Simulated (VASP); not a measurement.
# Sc3GePb (Pm-3m) in VASP: single point with PBE

Aim: the single point of Sc3GePb with PBE.

Program: VASP 6.6.1. These are calculated values, not measurements. Logs are shortened: lines on timing, memory, paths and dates and some standing lists are left out, and cuts for length are marked.

### 1 The cell of the first run

Symmetry: Pm-3m, No. 221, cubic system. Conventional cell: a = 4.844 Å, b = 4.844 Å, c = 4.844 Å, α = 90.00°, β = 90.00°, γ = 90.00°. Within 3.2 Å of Ge (site symmetry m-3m) lie 6 Sc at 2.42 Å. Within 4.5 Å of Pb (site symmetry m-3m) lie 12 Sc at 3.42 Å and 8 Ge at 4.19 Å. Sc (site symmetry 4/mmm) has 2 Ge at 2.42 Å within 3.2 Å.

### 2 Single point, PBE

File INCAR:

```
SYSTEM = Sc3GePb
ALGO = Normal
EDIFF = 1E-6
ENCUT = 500
GGA = PE
GGA_COMPAT = .False.
ISIF = 2
ISMEAR = 1
LASPH = .True.
LCHARG = .False.
LREAL = .False.
LWAVE = .False.
NBANDS = 38
NELM = 120
PREC = Accurate
SIGMA = 0.0664
```

File KPOINTS:

```
k-points
0
Gamma
  7 7 7
  0 0 0
```

File POSCAR:

```
Sc3GePb
1.0
    4.8435420000      0.0000000000      0.0000000000
    0.0000000000      4.8435420000      0.0000000000
    0.0000000000      0.0000000000      4.8435420000
Ge Pb Sc
1 1 3
Direct
    0.5000000000      0.5000000000      0.5000000000
    0.0000000000      0.0000000000      0.0000000000
    0.0000000000      0.5000000000      0.5000000000
    0.5000000000      0.0000000000      0.5000000000
    0.5000000000      0.5000000000      0.0000000000
```

Potentials or basis: VASP PAW PBE potentials, release 64 (Ge_d, Pb_d, Sc_sv).

Command:

```console
$ cat potpaw_PBE.64/Ge_d/POTCAR potpaw_PBE.64/Pb_d/POTCAR potpaw_PBE.64/Sc_sv/POTCAR > POTCAR
$ mpirun -np 1 vasp_std > vasp.out
```

OUTCAR:

```text
SYSTEM = Sc3GePb
   EDIFF = 1E-6
   ENCUT = 500
   GGA = PE
   ISIF = 2
   ISMEAR = 1
   LASPH = .True.
   LREAL = .False.
   NELM = 120
   PREC = Accurate

 ion  position               nearest neighbor table
   1  0.500  0.500  0.500-   3 2.42   4 2.42   5 2.42   5 2.42   4 2.42   3 2.42
   2  0.000  0.000  0.000-   3 3.42   4 3.42   5 3.42   3 3.42   4 3.42   3 3.42   5 3.42   3 3.42
                             4 3.42   5 3.42   4 3.42   5 3.42
   3  0.000  0.500  0.500-   1 2.42   1 2.42   4 3.42   5 3.42   2 3.42   5 3.42   2 3.42   4 3.42
                             2 3.42   2 3.42   4 3.42   5 3.42   5 3.42   4 3.42
   4  0.500  0.000  0.500-   1 2.42   1 2.42   3 3.42   5 3.42   2 3.42   5 3.42   2 3.42   3 3.42
                             5 3.42   5 3.42   2 3.42   3 3.42   2 3.42   3 3.42
   5  0.500  0.500  0.000-   1 2.42   1 2.42   3 3.42   4 3.42   2 3.42   3 3.42   4 3.42   2 3.42
                             4 3.42   4 3.42   2 3.42   3 3.42   3 3.42   2 3.42

  LATTYP: Found a simple cubic cell.
 ALAT       =     4.8435420000

  Lattice vectors:

 A1 = (   4.8435420000,   0.0000000000,   0.0000000000)
 A2 = (   0.0000000000,   4.8435420000,   0.0000000000)
 A3 = (   0.0000000000,   0.0000000000,   4.8435420000)

Analysis of symmetry for initial positions (statically):
=====================================================================
 Subroutine PRICEL returns:
 Original cell was already a primitive cell.

 Routine SETGRP: Setting up the symmetry group for a
 simple cubic supercell.

 Subroutine GETGRP returns: Found 48 space group operations
 (whereof 48 operations were pure point group operations)
 out of a pool of 48 trial point group operations.

The static configuration has the point symmetry O_h .

Analysis of symmetry for dynamics (positions and initial velocities):
=====================================================================
 Subroutine PRICEL returns:
 Original cell was already a primitive cell.

 Routine SETGRP: Setting up the symmetry group for a
 simple cubic supercell.

 Subroutine GETGRP returns: Found 48 space group operations
 (whereof 48 operations were pure point group operations)
 out of a pool of 48 trial point group operations.

The dynamic configuration has the point symmetry O_h .

 Subroutine INISYM returns: Found 48 space group operations
 (whereof 48 operations are pure point group operations),
 and found     1 'primitive' translations

----------------------------------------------------------------------------------------

                                     Primitive cell

  volume of cell :     113.6290

  direct lattice vectors                    reciprocal lattice vectors
     4.843542000  0.000000000  0.000000000     0.206460479  0.000000000  0.000000000
     0.000000000  4.843542000  0.000000000     0.000000000  0.206460479  0.000000000
     0.000000000  0.000000000  4.843542000     0.000000000  0.000000000  0.206460479

  length of vectors
     4.843542000  4.843542000  4.843542000     0.206460479  0.206460479  0.206460479

  position of ions in fractional coordinates (direct lattice)
     0.500000000  0.500000000  0.500000000
     0.000000000  0.000000000  0.000000000
     0.000000000  0.500000000  0.500000000
     0.500000000  0.000000000  0.500000000
     0.500000000  0.500000000  0.000000000

  ion indices of the primitive-cell ions
   primitive index   ion index
                 1           1
                 2           2
                 3           3
                 4           4
                 5           5

----------------------------------------------------------------------------------------

 KPOINTS: k-points

Automatic generation of k-mesh.
 Grid dimensions read from file:
 generate k-points for:    7    7    7

 Generating k-lattice:

  Cartesian coordinates                     Fractional coordinates (reciprocal lattice)
     0.029494354  0.000000000  0.000000000     0.142857143  0.000000000  0.000000000
     0.000000000  0.029494354  0.000000000     0.000000000  0.142857143  0.000000000
     0.000000000  0.000000000  0.029494354     0.000000000  0.000000000  0.142857143

  Length of vectors
     0.029494354  0.029494354  0.029494354

  Shift w.r.t. Gamma in fractional coordinates (k-lattice)
     0.000000000  0.000000000  0.000000000

 Subroutine IBZKPT returns following result:
 ===========================================

 Found     20 irreducible k-points:

 Following reciprocal coordinates:
            Coordinates               Weight
  0.000000  0.000000  0.000000      1.000000
  0.142857  0.000000  0.000000      6.000000
  0.285714  0.000000  0.000000      6.000000
  0.428571  0.000000  0.000000      6.000000
  0.142857  0.142857  0.000000     12.000000
  0.285714  0.142857  0.000000     24.000000
[... 12 lines left out ...]
  0.428571  0.428571  0.285714     24.000000
  0.428571  0.428571  0.428571      8.000000
   k-points           NKPTS =     20   k-points in BZ     NKDIM =     20   number of bands    NBANDS=     38
   number of dos      NEDOS =    301   number of ions     NIONS =      5
   total plane-waves  NPLWV =  46656
   dimension x,y,z NGX =    36 NGY =   36 NGZ =   36
   dimension x,y,z NGXF=    72 NGYF=   72 NGZF=   72
   ions per type =               1   1   3
   NGX,Y,Z   is equivalent  to a cutoff of  12.36, 12.36, 12.36 a.u.
   NGXF,Y,Z  is equivalent  to a cutoff of  24.71, 24.71, 24.71 a.u.
 SYSTEM =  Sc3GePb
   PREC   = accura    normal or accurate (medium, high low for compatibility)
   ISTART =      0    job   : 0-new  1-cont  2-samecut
   ICHARG =      2    charge: 1-file 2-atom 10-const
   ISPIN  =      1    spin polarized calculation?
   LNONCOLLINEAR =      F non collinear calculations
   LSORBIT =      F    spin-orbit coupling
   LASPH  =      T    aspherical Exc in radial PAW
   ENCUT  =  500.0 eV  36.75 Ry    6.06 a.u.   8.83  8.83  8.83*2*pi/ulx,y,z
   NELM   =    120;   NELMIN=  2; NELMDL= -5     # of ELM steps
   EDIFF  = 0.1E-05   stopping-criterion for ELM
   LREAL  =      F    real-space projection
   EDIFFG = 0.1E-04   stopping-criterion for IOM
   NSW    =      0    number of steps for IOM
   IBRION =     -1    ionic relax: 0-MD 1-quasi-New 2-CG
   NFREE  =      0    steps in history (QN), initial steepest desc. (CG)
   ISIF   =      2    stress and relaxation
   ISYM   =      2    0-nonsym 1-usesym 2-fastsym
   POTIM  = 0.5000    time-step for ionic-motion
   TEBEG  =    0.0;   TEEND  =   0.0 temperature during run
   PSTRESS=    0.0 pullay stress
   NELECT =      61.0000    total number of electrons
   NUPDOWN=      -1.0000    fix difference up-down
   EMIN   =  10.00;   EMAX   =-10.00  energy-range for DOS
   EFERMI =   0.00;   METHOD = LEGACY
   ISMEAR =     1;   SIGMA  =   0.07  broadening in eV -4-tet -1-fermi 0-gaus
   EFERMI_NEDOS =   21; number of points for ismear=-14 and -15
   IALGO  =     38    algorithm
   IMIX   =      4    mixing-type and parameters
     AMIX     =   0.40;   BMIX     =  1.00
     AMIX_MAG =   1.60;   BMIX_MAG =  1.00
  volume/ion in A,a.u.               =      22.73       153.36
  Fermi-wavevector in a.u.,A,eV,Ry     =   1.330521  2.514320 24.086202  1.770286
  Thomas-Fermi vector in A             =   2.459601
   LORBIT       =      0    0 simple, 1 ext, 2 COOP (PROOUT), +10 PAW based schemes
   GGA     = PE    functional components
   LHFCALC =     F    Hartree Fock is set to
   AEXX    =    0.0000 exact exchange contribution
   IVDW    =     0    specifies the selected vdW correction
   LEPSILON=     F    determine dielectric tensor
   LRPA    =     F    only Hartree local field effects (RPA)
 non-spin polarized calculation
 Methfessel and Paxton  Order N= 1 SIGMA  =   0.07
  energy-cutoff  :      500.00
  volume of cell :      113.63
 maximum number of plane-waves:      2905
 NGX is ok and might be reduce to    36

 number of electron      60.9999984 magnetization

 Free energy of the ion-electron system (eV)
  ---------------------------------------------------
  ext. energy  EPLUGINS =         0.00000000
  ---------------------------------------------------
  free energy    TOTEN  =       -28.17264264 eV

  energy without entropy =      -28.17141193  energy(sigma->0) =      -28.17223240

 E-fermi :   5.6938     XC(G=0): -10.3732

 val. band max:        5.6854121437   @ k =   0.4286   0.1429   0.1429
 cond. band min:       5.7276388518   @ k =   0.2857   0.1429   0.0000
 fundamental gap:      0.0422267082
 Fermi energy:         5.6938399240

 k-point     1 :       0.0000    0.0000    0.0000
  band No.  band energies     occupation
      1     -43.9735      2.00000
      2     -43.9368      2.00000
      3     -43.9368      2.00000
      4     -22.7377      2.00000
      5     -22.7377      2.00000
      6     -22.7377      2.00000
[... 30 lines left out ...]
     37       7.6453      0.00000
     38       7.7393      0.00000

 k-point     2 :       0.1429    0.0000    0.0000
  band No.  band energies     occupation
      1     -43.9718      2.00000
      2     -43.9383      2.00000
      3     -43.9368      2.00000
      4     -22.7332      2.00000
      5     -22.7324      2.00000
      6     -22.7324      2.00000
[... 30 lines left out ...]
     37       7.5427      0.00000
     38       7.8589      0.00000

 k-point     3 :       0.2857    0.0000    0.0000
  band No.  band energies     occupation
      1     -43.9674      2.00000
      2     -43.9423      2.00000
      3     -43.9368      2.00000
      4     -22.7186      2.00000
      5     -22.7186      2.00000
      6     -22.7184      2.00000
[... 30 lines left out ...]
     37       7.5658      0.00000
     38       7.8617      0.00000

 k-point     4 :       0.4286    0.0000    0.0000
  band No.  band energies     occupation
      1     -43.9623      2.00000
      2     -43.9471      2.00000
      3     -43.9368      2.00000
      4     -22.7038      2.00000
      5     -22.7038      2.00000
      6     -22.6904      2.00000
[... 30 lines left out ...]
     37       7.3080      0.00000
     38       7.7595      0.00000
[... 539 lines left out ...]
      4     -22.7849      2.00000
      5     -22.7146      2.00000
      6     -22.7101      2.00000
[... 30 lines left out ...]
     37       7.4696      0.00000
     38       7.8489      0.00000

 k-point    19 :       0.4286    0.4286    0.2857
  band No.  band energies     occupation
      1     -43.9509      2.00000
      2     -43.9474      2.00000
      3     -43.9461      2.00000
      4     -22.8054      2.00000
      5     -22.7281      2.00000
      6     -22.7124      2.00000
[... 30 lines left out ...]
     37       7.5671      0.00000
     38       7.9320      0.00000

 k-point    20 :       0.4286    0.4286    0.4286
  band No.  band energies     occupation
      1     -43.9492      2.00000
      2     -43.9474      2.00000
      3     -43.9474      2.00000
      4     -22.8306      2.00000
      5     -22.7284      2.00000
      6     -22.7274      2.00000
[... 30 lines left out ...]
     37       7.4894      0.00000
     38       7.9873      0.00000

------------------------ aborting loop because EDIFF is reached ----------------------------------------

  FORCE on cell =-STRESS in cart. coord.  units (eV):
  Direction    XX          YY          ZZ          XY          YZ          ZX
  --------------------------------------------------------------------------------------
  -------------------------------------------------------------------------------------
  Total        6.9490263      6.9490263      6.9490263      0.0000000     -0.0000000      0.0000000
  in kB       97.9817809     97.9817809     97.9817809      0.0000000     -0.0000000      0.0000000
  external PRESSURE =      97.9817809 kB  Pullay stress =       0.0000000 kB

 VOLUME and BASIS-vectors are now :
 -----------------------------------------------------------------------------
  energy-cutoff  :      500.00
  volume of cell :      113.63
      direct lattice vectors                 reciprocal lattice vectors
     4.843542000  0.000000000  0.000000000     0.206460479  0.000000000  0.000000000
     0.000000000  4.843542000  0.000000000     0.000000000  0.206460479  0.000000000
     0.000000000  0.000000000  4.843542000     0.000000000  0.000000000  0.206460479

 POSITION                                       TOTAL-FORCE (eV/Angst)
 -----------------------------------------------------------------------------------
      2.42177      2.42177      2.42177         0.000000      0.000000      0.000000
      0.00000      0.00000      0.00000         0.000000      0.000000      0.000000
      0.00000      2.42177      2.42177         0.000000      0.000000      0.000000
      2.42177      0.00000      2.42177         0.000000      0.000000      0.000000
      2.42177      2.42177      0.00000         0.000000      0.000000      0.000000
 -----------------------------------------------------------------------------------
    total drift:                                0.000000      0.000000      0.000000

  FREE ENERGIE OF THE ION-ELECTRON SYSTEM (eV)
  ---------------------------------------------------
  free  energy   TOTEN  =       -28.1726426360 eV

  energy  without entropy=      -28.1714119333  energy(sigma->0) =      -28.17223240
```

Wall time 96 s (1 thread of Intel Xeon 8481C, shared host); peak memory 0.25 GiB.

What came out:

```yaml
Free_energy: -28.1726 eV
Pressure: 9.8 GPa
Band_gap_on_the_k_mesh: zero (an odd number of electrons rules out a gap without spin polarisation)
```

Caveat: the cell stands under pressure; spin-orbit coupling is left out, which moves the levels of the heavy elements.

The gap in the log of VASP goes by the Fermi energy; the results here count the filled bands.